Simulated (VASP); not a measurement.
# Al (Fm-3m) in VASP: notebook

Aim: see how the results for Al move with the level of theory and the settings. Levels: LDA, r2SCAN. Tasks: single point.

All numbers are computed with VASP 6.6.1; they aren't measurements. Logs are shortened: lines on timing, memory, paths and dates and some standing lists are left out, and cuts for length are marked.

## 1. The cell of the first run

The structure is cubic, space group Fm-3m (No. 225). Conventional cell: a = 4.040 Å, b = 4.040 Å, c = 4.040 Å, α = 90.00°, β = 90.00°, γ = 90.00°. Within 3.8 Å of Al (site symmetry m-3m) lie 12 Al at 2.86 Å.

## 2. Single point, LDA

The input, INCAR:

```
SYSTEM = Al
ALGO = Normal
EDIFF = 1E-6
ENCUT = 500
GGA_COMPAT = .FALSE.
ISIF = 2
ISMEAR = -1
LASPH = .TRUE.
LCHARG = .TRUE.
LELF = .TRUE.
LREAL = .FALSE.
LVHAR = .TRUE.
LWAVE = .FALSE.
NBANDS = 8
NELM = 120
PREC = Accurate
SIGMA = 0.05
```

The input, KPOINTS:

```
k-points
0
G
  17 17 17
  0 0 0
```

The input, POSCAR:

```
Al
1.0
    0.0000000000      2.0200343478      2.0200343478
    2.0200343478      0.0000000000      2.0200343478
    2.0200343478      2.0200343478      0.0000000000
Al
1
Direct
    0.0000000000      0.0000000000      0.0000000000
```

Potentials or basis: VASP PAW LDA potentials, release 64 (Al).

Command:

```console
cat potpaw_LDA.64/Al/POTCAR > POTCAR
mpirun -np 1 vasp_std > vasp.out
```

OUTCAR:

```text
SYSTEM = Al
   EDIFF = 1E-6
   ENCUT = 500
   ISIF = 2
   ISMEAR = -1
   LASPH = .TRUE.
   LREAL = .FALSE.
   NELM = 120
   PREC = Accurate

 ion  position               nearest neighbor table
   1  0.000  0.000  0.000-

  LATTYP: Found a face centered cubic cell.
 ALAT       =     4.0400686956

  Lattice vectors:

 A1 = (   0.0000000000,   2.0200343478,   2.0200343478)
 A2 = (   2.0200343478,   0.0000000000,   2.0200343478)
 A3 = (   2.0200343478,   2.0200343478,   0.0000000000)

Analysis of symmetry for initial positions (statically):
=====================================================================
 Subroutine PRICEL returns:
 Original cell was already a primitive cell.

 Routine SETGRP: Setting up the symmetry group for a
 face centered cubic supercell.

 Subroutine GETGRP returns: Found 48 space group operations
 (whereof 48 operations were pure point group operations)
 out of a pool of 48 trial point group operations.

The static configuration has the point symmetry O_h .

Analysis of symmetry for dynamics (positions and initial velocities):
=====================================================================
 Subroutine PRICEL returns:
 Original cell was already a primitive cell.

 Routine SETGRP: Setting up the symmetry group for a
 face centered cubic supercell.

 Subroutine GETGRP returns: Found 48 space group operations
 (whereof 48 operations were pure point group operations)
 out of a pool of 48 trial point group operations.

The dynamic configuration has the point symmetry O_h .

 Subroutine INISYM returns: Found 48 space group operations
 (whereof 48 operations are pure point group operations),
 and found     1 'primitive' translations

----------------------------------------------------------------------------------------

                                     Primitive cell

  volume of cell :      16.4857

  direct lattice vectors                    reciprocal lattice vectors
     0.000000000  2.020034348  2.020034348    -0.247520544  0.247520544  0.247520544
     2.020034348  0.000000000  2.020034348     0.247520544 -0.247520544  0.247520544
     2.020034348  2.020034348  0.000000000     0.247520544  0.247520544 -0.247520544

  length of vectors
     2.856759971  2.856759971  2.856759971     0.428718158  0.428718158  0.428718158

  position of ions in fractional coordinates (direct lattice)
     0.000000000  0.000000000  0.000000000

  ion indices of the primitive-cell ions
   primitive index   ion index
                 1           1

----------------------------------------------------------------------------------------

 KPOINTS: k-points

Automatic generation of k-mesh.
 Grid dimensions read from file:
 generate k-points for:   17   17   17

 Generating k-lattice:

  Cartesian coordinates                     Fractional coordinates (reciprocal lattice)
    -0.014560032  0.014560032  0.014560032     0.058823529  0.000000000  0.000000000
     0.014560032 -0.014560032  0.014560032     0.000000000  0.058823529  0.000000000
     0.014560032  0.014560032 -0.014560032     0.000000000  0.000000000  0.058823529

  Length of vectors
     0.025218715  0.025218715  0.025218715

  Shift w.r.t. Gamma in fractional coordinates (k-lattice)
     0.000000000  0.000000000  0.000000000

 Subroutine IBZKPT returns following result:
 ===========================================

 Found    165 irreducible k-points:

 Following reciprocal coordinates:
            Coordinates               Weight
  0.000000  0.000000  0.000000      1.000000
  0.058824  0.000000  0.000000      8.000000
  0.117647  0.000000  0.000000      8.000000
  0.176471  0.000000  0.000000      8.000000
  0.235294  0.000000  0.000000      8.000000
  0.294118  0.000000  0.000000      8.000000
[... 16 lines left out ...]
 -0.176471  0.058824  0.000000     24.000000
 -0.117647  0.058824  0.000000     24.000000
 [... further k-points ...]
   k-points           NKPTS =    165   k-points in BZ     NKDIM =    165   number of bands    NBANDS=      8
   number of dos      NEDOS =    301   number of ions     NIONS =      1
   total plane-waves  NPLWV =  13824
   dimension x,y,z NGX =    24 NGY =   24 NGZ =   24
   dimension x,y,z NGXF=    48 NGYF=   48 NGZF=   48
   ions per type =               1
   NGX,Y,Z   is equivalent  to a cutoff of  13.97, 13.97, 13.97 a.u.
   NGXF,Y,Z  is equivalent  to a cutoff of  27.93, 27.93, 27.93 a.u.
 SYSTEM =  Al
   PREC   = accura    normal or accurate (medium, high low for compatibility)
   ISTART =      0    job   : 0-new  1-cont  2-samecut
   ICHARG =      2    charge: 1-file 2-atom 10-const
   ISPIN  =      1    spin polarized calculation?
   LNONCOLLINEAR =      F non collinear calculations
   LSORBIT =      F    spin-orbit coupling
   LASPH  =      T    aspherical Exc in radial PAW
   ENCUT  =  500.0 eV  36.75 Ry    6.06 a.u.   5.21  5.21  5.21*2*pi/ulx,y,z
   NELM   =    120;   NELMIN=  2; NELMDL= -5     # of ELM steps
   EDIFF  = 0.1E-05   stopping-criterion for ELM
   LREAL  =      F    real-space projection
   EDIFFG = 0.1E-04   stopping-criterion for IOM
   NSW    =      0    number of steps for IOM
   IBRION =     -1    ionic relax: 0-MD 1-quasi-New 2-CG
   NFREE  =      0    steps in history (QN), initial steepest desc. (CG)
   ISIF   =      2    stress and relaxation
   ISYM   =      2    0-nonsym 1-usesym 2-fastsym
   POTIM  = 0.5000    time-step for ionic-motion
   TEBEG  =    0.0;   TEEND  =   0.0 temperature during run
   PSTRESS=    0.0 pullay stress
   NELECT =       3.0000    total number of electrons
   NUPDOWN=      -1.0000    fix difference up-down
   EMIN   =  10.00;   EMAX   =-10.00  energy-range for DOS
   EFERMI =   0.00;   METHOD = LEGACY
   ISMEAR =    -1;   SIGMA  =   0.05  broadening in eV -4-tet -1-fermi 0-gaus
   EFERMI_NEDOS =   21; number of points for ismear=-14 and -15
   IALGO  =     38    algorithm
   IMIX   =      4    mixing-type and parameters
     AMIX     =   0.40;   BMIX     =  1.00
     AMIX_MAG =   1.60;   BMIX_MAG =  1.00
  volume/ion in A,a.u.               =      16.49       111.25
  Fermi-wavevector in a.u.,A,eV,Ry     =   0.927712  1.753121 11.709847  0.860650
  Thomas-Fermi vector in A             =   2.053811
   LORBIT       =      0    0 simple, 1 ext, 2 COOP (PROOUT), +10 PAW based schemes
   GGA     = CA    functional components
   LHFCALC =     F    Hartree Fock is set to
   AEXX    =    0.0000 exact exchange contribution
   IVDW    =     0    specifies the selected vdW correction
   LEPSILON=     F    determine dielectric tensor
   LRPA    =     F    only Hartree local field effects (RPA)
 non-spin polarized calculation
  energy-cutoff  :      500.00
  volume of cell :       16.49
 maximum number of plane-waves:       440
 NGX is ok and might be reduce to    24
   NGX = 11   NGY = 11   NGZ = 11

 number of electron       3.0000000 magnetization

 Free energy of the ion-electron system (eV)
  ---------------------------------------------------
  ext. energy  EPLUGINS =         0.00000000
  ---------------------------------------------------
  free energy    TOTEN  =        -4.18868556 eV

  energy without entropy =       -4.18496375  energy(sigma->0) =       -4.18682465

 E-fermi :   7.7974     XC(G=0): -10.3469

 val. band max:        7.7865830727   @ k =  -0.4118   0.3529   0.0000
 cond. band min:       7.8126112377   @ k =  -0.3529   0.4706   0.1765
 fundamental gap:      0.0260281651
 Fermi energy:         7.7974024358

 k-point     1 :       0.0000    0.0000    0.0000
  band No.  band energies     occupation
      1      -3.3057      2.00000
      2      20.3761      0.00000
      3      20.3761      0.00000
      4      20.3761      0.00000
      5      21.7020      0.00000
      6      21.7020      0.00000
      7      21.7020      0.00000
      8      24.4197      0.00000

 k-point     2 :       0.0588    0.0000    0.0000
  band No.  band energies     occupation
      1      -3.2119      2.00000
      2      18.7195      0.00000
      3      20.0093      0.00000
      4      20.0093      0.00000
      5      22.2109      0.00000
      6      22.2109      0.00000
      7      22.3681      0.00000
      8      25.3510      0.00000

 k-point     3 :       0.1176    0.0000    0.0000
  band No.  band energies     occupation
      1      -2.9306      2.00000
      2      16.3730      0.00000
      3      19.4551      0.00000
      4      19.4551      0.00000
      5      22.4593      0.00000
      6      23.1430      0.00000
      7      23.1430      0.00000
      8      25.5000      0.00000

 k-point     4 :       0.1765    0.0000    0.0000
  band No.  band energies     occupation
      1      -2.4630      2.00000
      2      14.0262      0.00000
      3      18.9955      0.00000
      4      18.9955      0.00000
      5      22.3075      0.00000
      6      23.5768      0.00000
      7      23.5768      0.00000
      8      25.0692      0.00000

 k-point     5 :       0.2353    0.0000    0.0000
  band No.  band energies     occupation
      1      -1.8110      2.00000
      2      11.7701      0.00000
      3      18.6753      0.00000
      4      18.6753      0.00000
      5      22.1551      0.00000
      6      22.6900      0.00000
      7      22.6900      0.00000
      8      26.1882      0.00000
[... 177 lines left out ...]
 k-point    22 :      -0.2353    0.0588    0.0000
  band No.  band energies     occupation
      1      -1.4707      2.00000
      2      11.1111      0.00000
      3      16.8473      0.00000
      4      19.8534      0.00000
      5      21.2638      0.00000
      6      22.6602      0.00000
      7      22.8551      0.00000
      8      25.5482      0.00000

 k-point    23 :      -0.1765    0.0588    0.0000
  band No.  band energies     occupation
      1      -2.1832      2.00000
      2      13.3163      0.00000
      3      17.1374      0.00000
      4      20.1119      0.00000
      5      22.2976      0.00000
      6      22.8386      0.00000
      7      23.8381      0.00000
      8      24.2203      0.00000

 k-point    24 :      -0.1176    0.0588    0.0000
  band No.  band energies     occupation
      1      -2.7121      2.00000
      2      15.6029      0.00000
      3      17.5967      0.00000
      4      20.4646      0.00000
      5      22.4260      0.00000
      6      22.9273      0.00000
      7      24.1326      0.00000
      8      24.1966      0.00000

 [... further k-points ...]
[... 5 lines left out ...]
  --------------------------------------------------------------------------------------
  -------------------------------------------------------------------------------------
  Total       -0.3299097     -0.3299097     -0.3299097     -0.0000000     -0.0000000      0.0000000
  in kB      -32.0626488    -32.0626488    -32.0626488     -0.0000000     -0.0000000      0.0000000
  external PRESSURE =     -32.0626488 kB  Pullay stress =       0.0000000 kB

 VOLUME and BASIS-vectors are now :
 -----------------------------------------------------------------------------
  energy-cutoff  :      500.00
  volume of cell :       16.49
      direct lattice vectors                 reciprocal lattice vectors
     0.000000000  2.020034348  2.020034348    -0.247520544  0.247520544  0.247520544
     2.020034348  0.000000000  2.020034348     0.247520544 -0.247520544  0.247520544
     2.020034348  2.020034348  0.000000000     0.247520544  0.247520544 -0.247520544

 POSITION                                       TOTAL-FORCE (eV/Angst)
 -----------------------------------------------------------------------------------
      0.00000      0.00000      0.00000         0.000000      0.000000      0.000000
 -----------------------------------------------------------------------------------
    total drift:                               -0.000000      0.000000      0.000000

  FREE ENERGIE OF THE ION-ELECTRON SYSTEM (eV)
  ---------------------------------------------------
  free  energy   TOTEN  =        -4.1886855617 eV

  energy  without entropy=       -4.1849637480  energy(sigma->0) =       -4.18682465
```

Wall time 12 s (1 thread of Intel Xeon 8481C, shared host); peak memory 0.13 GiB.

What came out:

```yaml
Free_energy: -4.1887 eV
Pressure: -3.2 GPa
Band_gap_on_the_k_mesh: zero (an odd number of electrons rules out a gap without spin polarisation)
```

Levels at points of the mesh, in eV from the Fermi level:
| k point | band 1 | band 2 | band 3 | band 4 | band 5 |
| --- | --- | --- | --- | --- | --- |
| (0.00, 0.00, 0.00) | -11.10 | 12.58 | 12.58 | 12.58 | 13.90 |

Caveat: the cell stands under tension.

## 3. Single point, r2SCAN (15.83 Å³/atom)

This run uses another cell than the first one, of 15.83 Å³/atom.

The input, POSCAR:

```
Al
1.0
    0.0000000000      1.9927332396      1.9927332396
    1.9927332396      0.0000000000      1.9927332396
    1.9927332396      1.9927332396      0.0000000000
Al
1
Direct
    0.0000000000      0.0000000000      0.0000000000
```

The input, INCAR.step1:

```
SYSTEM = Al
PREC     = Accurate       ! precision mode
ENCUT    = 550            ! plane-wave cutoff, eV
ISMEAR   = -1             ! smearing method
SIGMA    = 0.05           ! smearing width, eV
LREAL    = .False.        ! projectors in reciprocal space
LASPH    = .True.         ! aspherical terms in the spheres
NELM     = 120            ! most SCF steps
NBANDS   = 8              ! bands
GGA      = PE             ! functional
ALGO     = Normal         ! electronic algorithm
EDIFF    = 1E-5           ! SCF threshold, eV
LWAVE    = .True.         ! write WAVECAR
LCHARG   = .False.        ! write CHGCAR
GGA_COMPAT= .False.
```

The input, INCAR.step2:

```
SYSTEM = Al
PREC     = Accurate       ! precision mode
ENCUT    = 550            ! plane-wave cutoff, eV
EDIFF    = 1E-6           ! SCF threshold, eV
ISMEAR   = -1             ! smearing method
SIGMA    = 0.05           ! smearing width, eV
LREAL    = .False.        ! projectors in reciprocal space
LASPH    = .True.         ! aspherical terms in the spheres
NELM     = 120            ! most SCF steps
ALGO     = Normal         ! electronic algorithm
ISIF     = 2              ! what is computed and relaxed
LWAVE    = .False.        ! write WAVECAR
LCHARG   = .True.         ! write CHGCAR
METAGGA  = R2SCAN         ! meta-GGA
LMIXTAU  = .True.       
LELF     = .True.         ! ELF
LVHAR    = .True.       
NBANDS   = 8              ! bands
ISTART   = 1            
GGA_COMPAT= .False.
```

The input, KPOINTS:

```
regular mesh
0
Gamma
  17 17 17
  0 0 0
```

Potentials or basis: VASP PAW PBE potentials, release 64 (Al).

Command:

```console
cat potpaw_PBE.64/Al/POTCAR > POTCAR
cp INCAR.step1 INCAR
mpirun -np 1 vasp_std > vasp.out
cp INCAR.step2 INCAR
mpirun -np 1 vasp_std > vasp.out
```

Wall time 50 s (1 thread of Intel Xeon (Emerald Rapids), shared host); peak memory 0.15 GiB.

The run converged. Its results:

| Quantity | Value |
| --- | --- |
| Free energy | -6.7420 eV |
| Pressure | 0.3 GPa |
| Band gap on the k mesh | zero (an odd number of electrons rules out a gap without spin polarisation) |

Levels at points of the mesh, in eV from the Fermi level:
```csv
k point,band 1,band 2,band 3,band 4,band 5,band 6
"(0.00, 0.00, 0.00)",-12.15,13.55,13.55,13.55,15.79,15.79
```

Caveat: the PAW data sets were made with another functional, which shifts forces and pressure a little.

The gap in the log of VASP goes by the Fermi energy; the results here count the filled bands.